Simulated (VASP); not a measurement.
# Al3Cu (P4mm) in VASP: notebook

The runs below take Al3Cu through single point, with PBEsol.

All numbers are computed with VASP 6.6.1; they aren't measurements. Logs are shortened: lines on timing, memory, paths and dates and some standing lists are left out, and cuts for length are marked.

### 1 The cell of the first run

Symmetry: P4mm, No. 99, tetragonal system. The conventional cell has a = 2.780 Å, b = 2.780 Å, c = 7.603 Å, α = 90.00°, β = 90.00°, γ = 90.00°. Al (site symmetry 4mm) has 16 Al at 2.78 to 3.93 Å and 2 Cu at 3.70 to 3.90 Å within 4.0 Å. Al (site symmetry 4mm) has 4 Cu at 2.65 Å and 9 Al at 2.78 to 3.36 Å within 3.5 Å. Al (site symmetry 4mm) has 4 Cu at 2.52 Å and 9 Al at 2.78 to 3.36 Å within 3.4 Å. Cu (site symmetry 4mm) has 8 Al at 2.52 to 2.65 Å and 4 Cu at 2.78 Å within 3.3 Å.

### 2 Single point, PBEsol

Input file INCAR:

```
PREC     = Accurate       # precision mode
ENCUT    = 520            # plane-wave cutoff, eV
EDIFF    = 1E-6           # SCF threshold, eV
ISMEAR   = 0              # smearing method
SIGMA    = 0.15           # smearing width, eV
LREAL    = False          # projectors in reciprocal space
LASPH    = True           # aspherical terms in the spheres
NELM     = 100            # most SCF steps
ALGO     = Fast           # electronic algorithm
ISIF     = 2              # what is computed and relaxed
LWAVE    = False          # write WAVECAR
LCHARG   = False          # write CHGCAR
GGA      = PS             # functional
NBANDS   = 18             # bands
```

Input file KPOINTS:

```
regular mesh
0
Gamma
  18 18 6
```

Input file POSCAR:

```
Al3Cu
1.0
    2.7796830098      0.0000000000      0.0000000000
    0.0000000000      2.7796830098      0.0000000000
    0.0000000000      0.0000000000      7.6029571177
Al Cu
3 1
Direct
    0.0000000000      0.0000000000      0.5131527771
    0.5000000000      0.5000000000      0.2338411977
    0.5000000000      0.5000000000      0.7924643565
    0.0000000000      0.0000000000      0.0000000000
```

Potentials or basis: VASP PAW PBE potentials, release 64 (Al, Cu).

On the command line:

```sh
$ cat potpaw_PBE.64/Al/POTCAR potpaw_PBE.64/Cu/POTCAR > POTCAR
$ mpirun -np 1 vasp_std > vasp.out
```

OUTCAR:

```text
PREC = Accurate
   ENCUT = 520
   EDIFF = 1E-6
   ISMEAR = 0
   LREAL = False
   LASPH = True
   NELM = 100
   ISIF = 2
   GGA = PS

 ion  position               nearest neighbor table
   1  0.000  0.000  0.513-   2 2.89   2 2.89   2 2.89   2 2.89   3 2.89   3 2.89   3 2.89   3 2.89

   2  0.500  0.500  0.234-   4 2.65   4 2.65   4 2.65   4 2.65   1 2.89   1 2.89   1 2.89   1 2.89
                             3 3.36
   3  0.500  0.500  0.792-   4 2.52   4 2.52   4 2.52   4 2.52   1 2.89   1 2.89   1 2.89   1 2.89
                             2 3.36
   4  0.000  0.000  0.000-   3 2.52   3 2.52   3 2.52   3 2.52   2 2.65   2 2.65   2 2.65   2 2.65

  LATTYP: Found a simple tetragonal cell.
 ALAT       =     2.7796830098
 C/A-ratio  =     2.7351885416

  Lattice vectors:

 A1 = (   2.7796830098,   0.0000000000,   0.0000000000)
 A2 = (   0.0000000000,   2.7796830098,   0.0000000000)
 A3 = (   0.0000000000,   0.0000000000,   7.6029571177)

Analysis of symmetry for initial positions (statically):
=====================================================================
 Subroutine PRICEL returns:
 Original cell was already a primitive cell.

 Routine SETGRP: Setting up the symmetry group for a
 simple tetragonal supercell.

 Subroutine GETGRP returns: Found  8 space group operations
 (whereof  8 operations were pure point group operations)
 out of a pool of 16 trial point group operations.

The static configuration has the point symmetry C_4v.

Analysis of symmetry for dynamics (positions and initial velocities):
=====================================================================
 Subroutine PRICEL returns:
 Original cell was already a primitive cell.

 Routine SETGRP: Setting up the symmetry group for a
 simple tetragonal supercell.

 Subroutine GETGRP returns: Found  8 space group operations
 (whereof  8 operations were pure point group operations)
 out of a pool of 16 trial point group operations.

The dynamic configuration has the point symmetry C_4v.

 Subroutine INISYM returns: Found  8 space group operations
 (whereof  8 operations are pure point group operations),
 and found     1 'primitive' translations

----------------------------------------------------------------------------------------

                                     Primitive cell

  volume of cell :      58.7453

  direct lattice vectors                    reciprocal lattice vectors
     2.779683010  0.000000000  0.000000000     0.359753251  0.000000000  0.000000000
     0.000000000  2.779683010  0.000000000     0.000000000  0.359753251  0.000000000
     0.000000000  0.000000000  7.602957118     0.000000000  0.000000000  0.131527771

  length of vectors
     2.779683010  2.779683010  7.602957118     0.359753251  0.359753251  0.131527771

  position of ions in fractional coordinates (direct lattice)
     0.000000000  0.000000000  0.513152777
     0.500000000  0.500000000  0.233841198
     0.500000000  0.500000000  0.792464356
     0.000000000  0.000000000  0.000000000

  ion indices of the primitive-cell ions
   primitive index   ion index
                 1           1
                 2           2
                 3           3
                 4           4

----------------------------------------------------------------------------------------

 KPOINTS: regular mesh

Automatic generation of k-mesh.
 Grid dimensions read from file:
 generate k-points for:   18   18    6

 Generating k-lattice:

  Cartesian coordinates                     Fractional coordinates (reciprocal lattice)
     0.019986292  0.000000000  0.000000000     0.055555556  0.000000000  0.000000000
     0.000000000  0.019986292  0.000000000     0.000000000  0.055555556  0.000000000
     0.000000000  0.000000000  0.021921295     0.000000000  0.000000000  0.166666667

  Length of vectors
     0.019986292  0.019986292  0.021921295

  Shift w.r.t. Gamma in fractional coordinates (k-lattice)
     0.000000000  0.000000000  0.000000000

 Subroutine IBZKPT returns following result:
 ===========================================

 Found    220 irreducible k-points:

 Following reciprocal coordinates:
            Coordinates               Weight
  0.000000  0.000000  0.000000      1.000000
  0.055556  0.000000  0.000000      4.000000
  0.111111  0.000000  0.000000      4.000000
  0.166667  0.000000  0.000000      4.000000
  0.222222  0.000000  0.000000      4.000000
  0.277778  0.000000  0.000000      4.000000
[... 16 lines left out ...]
  0.277778  0.111111  0.000000      8.000000
  0.333333  0.111111  0.000000      8.000000
 [... further k-points ...]
   k-points           NKPTS =    220   k-points in BZ     NKDIM =    220   number of bands    NBANDS=     18
   number of dos      NEDOS =    301   number of ions     NIONS =      4
   total plane-waves  NPLWV =  34560
   dimension x,y,z NGX =    24 NGY =   24 NGZ =   60
   dimension x,y,z NGXF=    48 NGYF=   48 NGZF=  120
   ions per type =               3   1
   NGX,Y,Z   is equivalent  to a cutoff of  14.35, 14.35, 13.12 a.u.
   NGXF,Y,Z  is equivalent  to a cutoff of  28.71, 28.71, 26.24 a.u.
 SYSTEM =  unknown system
   PREC   = accura    normal or accurate (medium, high low for compatibility)
   ISTART =      0    job   : 0-new  1-cont  2-samecut
   ICHARG =      2    charge: 1-file 2-atom 10-const
   ISPIN  =      1    spin polarized calculation?
   LNONCOLLINEAR =      F non collinear calculations
   LSORBIT =      F    spin-orbit coupling
   LASPH  =      T    aspherical Exc in radial PAW
   ENCUT  =  520.0 eV  38.22 Ry    6.18 a.u.   5.17  5.17 14.14*2*pi/ulx,y,z
   NELM   =    100;   NELMIN=  2; NELMDL= -5     # of ELM steps
   EDIFF  = 0.1E-05   stopping-criterion for ELM
   LREAL  =      F    real-space projection
   EDIFFG = 0.1E-04   stopping-criterion for IOM
   NSW    =      0    number of steps for IOM
   IBRION =     -1    ionic relax: 0-MD 1-quasi-New 2-CG
   NFREE  =      0    steps in history (QN), initial steepest desc. (CG)
   ISIF   =      2    stress and relaxation
   ISYM   =      2    0-nonsym 1-usesym 2-fastsym
   POTIM  = 0.5000    time-step for ionic-motion
   TEBEG  =    0.0;   TEEND  =   0.0 temperature during run
   PSTRESS=    0.0 pullay stress
   NELECT =      20.0000    total number of electrons
   NUPDOWN=      -1.0000    fix difference up-down
   EMIN   =  10.00;   EMAX   =-10.00  energy-range for DOS
   EFERMI =   0.00;   METHOD = LEGACY
   ISMEAR =     0;   SIGMA  =   0.15  broadening in eV -4-tet -1-fermi 0-gaus
   EFERMI_NEDOS =   21; number of points for ismear=-14 and -15
   IALGO  =     68    algorithm
   IMIX   =      4    mixing-type and parameters
     AMIX     =   0.40;   BMIX     =  1.00
     AMIX_MAG =   1.60;   BMIX_MAG =  1.00
  volume/ion in A,a.u.               =      14.69        99.11
  Fermi-wavevector in a.u.,A,eV,Ry     =   1.143125  2.160193 17.779212  1.306735
  Thomas-Fermi vector in A             =   2.279821
   LORBIT       =      0    0 simple, 1 ext, 2 COOP (PROOUT), +10 PAW based schemes
   GGA     = PS    functional components
   LHFCALC =     F    Hartree Fock is set to
   AEXX    =    0.0000 exact exchange contribution
   IVDW    =     0    specifies the selected vdW correction
   LEPSILON=     F    determine dielectric tensor
   LRPA    =     F    only Hartree local field effects (RPA)
 non-spin polarized calculation
 RMM-DIIS sequential band-by-band and
 Gauss-broadening in eV      SIGMA  =   0.15
  energy-cutoff  :      520.00
  volume of cell :       58.75
 maximum number of plane-waves:      1612
 NGX is ok and might be reduce to    24

 number of electron      20.0000007 magnetization

 Free energy of the ion-electron system (eV)
  ---------------------------------------------------
  ext. energy  EPLUGINS =         0.00000000
  ---------------------------------------------------
  free energy    TOTEN  =       -16.95005302 eV

  energy without entropy =      -16.93583051  energy(sigma->0) =      -16.94294177

 E-fermi :   8.4084     XC(G=0): -10.9414

 val. band max:        8.4081226442   @ k =   0.2778   0.2222   0.5000
 cond. band min:       8.4114173575   @ k =   0.3333   0.3333   0.3333
 fundamental gap:      0.0032947133
 Fermi energy:         8.4083863117

 k-point     1 :       0.0000    0.0000    0.0000
  band No.  band energies     occupation
      1      -2.8111      2.00000
      2      -0.4218      2.00000
      3      -0.0892      2.00000
      4       3.8298      2.00000
      5       3.9198      2.00000
      6       4.7200      2.00000
[... 10 lines left out ...]
     17      17.5965      0.00000
     18      17.6054      0.00000

 k-point     2 :       0.0556    0.0000    0.0000
  band No.  band energies     occupation
      1      -2.7513      2.00000
      2      -0.3674      2.00000
      3      -0.0299      2.00000
      4       3.8408      2.00000
      5       3.9371      2.00000
      6       4.6818      2.00000
[... 10 lines left out ...]
     17      17.6576      0.00000
     18      17.8938      0.00000

 k-point     3 :       0.1111    0.0000    0.0000
  band No.  band energies     occupation
      1      -2.5723      2.00000
      2      -0.2050      2.00000
      3       0.1475      2.00000
      4       3.8703      2.00000
      5       3.9874      2.00000
      6       4.5840      2.00000
[... 10 lines left out ...]
     17      17.8407      0.00000
     18      18.2682      0.00000

 k-point     4 :       0.1667    0.0000    0.0000
  band No.  band energies     occupation
      1      -2.2750      2.00000
      2       0.0627      2.00000
      3       0.4416      2.00000
      4       3.9107      2.00000
      5       4.0630      2.00000
      6       4.4589      2.00000
[... 375 lines left out ...]
      4       4.0239      2.00000
      5       4.1850      2.00000
      6       4.3666      2.00000
[... 10 lines left out ...]
     17      18.0033      0.00000
     18      19.0598      0.00000

 k-point    23 :       0.2778    0.1111    0.0000
  band No.  band energies     occupation
      1      -1.1005      2.00000
      2       1.0907      2.00000
      3       1.5898      2.00000
      4       4.0454      2.00000
      5       4.2214      2.00000
      6       4.2840      2.00000
[... 10 lines left out ...]
     17      16.7161      0.00000
     18      18.0012      0.00000

 k-point    24 :       0.3333    0.1111    0.0000
  band No.  band energies     occupation
      1      -0.4657      2.00000
      2       1.6102      2.00000
      3       2.1917      2.00000
      4       3.9554      2.00000
      5       4.1769      2.00000
      6       4.2875      2.00000
[... 10 lines left out ...]
     17      16.3605      0.00000
     18      17.5871      0.00000

 [... further k-points ...]

------------------------ aborting loop because EDIFF is reached ----------------------------------------

  FORCE on cell =-STRESS in cart. coord.  units (eV):
  Direction    XX          YY          ZZ          XY          YZ          ZX
  --------------------------------------------------------------------------------------
  -------------------------------------------------------------------------------------
  Total        0.1861565      0.1861565      0.0274067      0.0000000      0.0000000      0.0000000
  in kB        5.0771012      5.0771012      0.7474706      0.0000000      0.0000000      0.0000000
  external PRESSURE =       3.6338910 kB  Pullay stress =       0.0000000 kB

 VOLUME and BASIS-vectors are now :
 -----------------------------------------------------------------------------
  energy-cutoff  :      520.00
  volume of cell :       58.75
      direct lattice vectors                 reciprocal lattice vectors
     2.779683010  0.000000000  0.000000000     0.359753251  0.000000000  0.000000000
     0.000000000  2.779683010  0.000000000     0.000000000  0.359753251  0.000000000
     0.000000000  0.000000000  7.602957118     0.000000000  0.000000000  0.131527771

 POSITION                                       TOTAL-FORCE (eV/Angst)
 -----------------------------------------------------------------------------------
      0.00000      0.00000      3.90148        -0.000000     -0.000000     -0.043912
      1.38984      1.38984      1.77788        -0.000000      0.000000     -0.181685
      1.38984      1.38984      6.02507        -0.000000     -0.000000     -0.382178
      0.00000      0.00000      0.00000         0.000000     -0.000000      0.607775
 -----------------------------------------------------------------------------------
    total drift:                                0.000000      0.000000     -0.000387

  FREE ENERGIE OF THE ION-ELECTRON SYSTEM (eV)
  ---------------------------------------------------
  free  energy   TOTEN  =       -16.9500530241 eV

  energy  without entropy=      -16.9358305066  energy(sigma->0) =      -16.94294177
```

Run time: 4.3 min. Hardware: 1 thread of Intel Xeon Platinum 8259CL at 2.50GHz (Skylake/Cascade Lake), shared host; peak memory 0.34 GiB.

Results:

| Item | Value |
| --- | --- |
| Free energy | -16.9501 eV |
| Pressure | 0.4 GPa |
| Largest force | 0.608 eV/Å |
| Band gap on the k mesh | zero (bands 10 and 11 overlap by 6.09 eV) |

Forces on the atoms (eV/Å):
```
Al   0.000  0.000 -0.044
Al   0.000  0.000 -0.182
Al   0.000  0.000 -0.382
Cu   0.000  0.000  0.608
```

Levels at points of the mesh, in eV from the Fermi level:
```
           k point  band 6  band 7  band 8  band 9  band 10  band 11  band 12  band 13  band 14  band 15
(0.00, 0.00, 0.00)   -3.69   -3.69   -3.30   -1.80     0.45     6.40     6.64     6.64     7.92     8.95
(0.50, 0.00, 0.00)   -4.06   -3.78   -3.70   -3.59    -2.38    -1.93     2.65     3.70     4.07     5.07
(0.50, 0.50, 0.00)   -2.51   -2.51   -0.43   -0.38     0.11     0.11     0.54     0.54     0.75     2.01
(0.00, 0.00, 0.50)   -3.69   -3.69   -3.56   -3.30     4.04     5.52     6.40     7.19     7.19     7.33
(0.50, 0.00, 0.50)   -4.32   -3.78   -3.59   -2.66    -1.04    -1.02     0.06     0.76     8.52     8.61
(0.50, 0.50, 0.50)   -1.85   -1.85   -1.61   -1.61    -0.52    -0.47     0.62     1.60     3.23     3.23
```

Caveat: the cell differs from its parent crystal (all Al atoms moved -0.100 Å, as atom 1 towards its neighbour atom 4 (Cu) at 3.801 Å); the PAW data sets were made with another functional, which shifts forces and pressure a little.

### 3 Single point, PBEsol

Input file INCAR:

```
ALGO = Fast ; EDIFF = 1E-6
ENCUT = 520 ; GGA = PS
ISIF = 2 ; ISMEAR = 0
LASPH = T ; LCHARG = F
LREAL = F ; LWAVE = F
NBANDS = 18 ; NELM = 80
PREC = Accurate ; SIGMA = 0.15
```

Input file KPOINTS:

```
k-points
0
Gamma
  18 18 6
```

Input file POSCAR:

```
Al3Cu
1.0
    2.7796830098      0.0000000000      0.0000000000
    0.0000000000      2.7796830098      0.0000000000
    0.0000000000      0.0000000000      7.6029571177
Al Cu
3 1
Direct
    0.0000000000      0.0000000000      0.4934236115
    0.5000000000      0.5000000000      0.2141120321
    0.5000000000      0.5000000000      0.7727351909
    0.0000000000      0.0000000000      0.0000000000
```

Potentials or basis: VASP PAW PBE potentials, release 64 (Al, Cu).

On the command line:

```sh
$ cat potpaw_PBE.64/Al/POTCAR potpaw_PBE.64/Cu/POTCAR > POTCAR
$ mpirun -np 1 vasp_std > vasp.out
```

Wall time 4 min (1 thread of Intel Xeon Platinum 8259CL at 2.50GHz (Skylake/Cascade Lake), shared host); peak memory 0.34 GiB.

Results (log left out):

| Quantity | Value |
| --- | --- |
| Free energy | -16.9728 eV |
| Pressure | 0.2 GPa |
| Largest force | 0.303 eV/Å |
| Band gap on the k mesh | zero (bands 10 and 11 overlap by 6.07 eV) |

Forces in eV/Å, atoms in the order of the input:
```
Al   0.000  0.000  0.022
Al   0.000  0.000  0.214
Al   0.000  0.000  0.067
Cu   0.000  0.000 -0.303
```

Stress tensor (GPa, compression positive):
```
 0.27  0.00  0.00
 0.00  0.27  0.00
 0.00  0.00 -0.03
```

Levels at points of the mesh, in eV from the Fermi level:
| k point | band 7 | band 8 | band 9 | band 10 | band 11 | band 12 | band 13 | band 14 |
| --- | --- | --- | --- | --- | --- | --- | --- | --- |
| (0.00, 0.00, 0.00) | -3.68 | -3.29 | -1.82 | 0.46 | 6.40 | 6.64 | 6.64 | 7.92 |
| (0.50, 0.00, 0.00) | -3.76 | -3.70 | -3.58 | -2.38 | -1.93 | 2.64 | 3.79 | 3.99 |
| (0.50, 0.50, 0.00) | -2.51 | -0.43 | -0.37 | 0.12 | 0.12 | 0.52 | 0.52 | 0.75 |
| (0.00, 0.00, 0.50) | -3.68 | -3.56 | -3.29 | 4.03 | 5.53 | 6.40 | 7.22 | 7.22 |
| (0.50, 0.00, 0.50) | -3.76 | -3.58 | -2.65 | -1.05 | -1.02 | 0.06 | 0.76 | 8.58 |
| (0.50, 0.50, 0.50) | -1.85 | -1.61 | -1.61 | -0.51 | -0.47 | 0.62 | 1.60 | 3.27 |

Caveat: the cell differs from its parent crystal (all Al atoms moved +0.050 Å, as atom 1 towards its neighbour atom 4 (Cu) at 3.801 Å); the PAW data sets were made with another functional, which shifts forces and pressure a little.
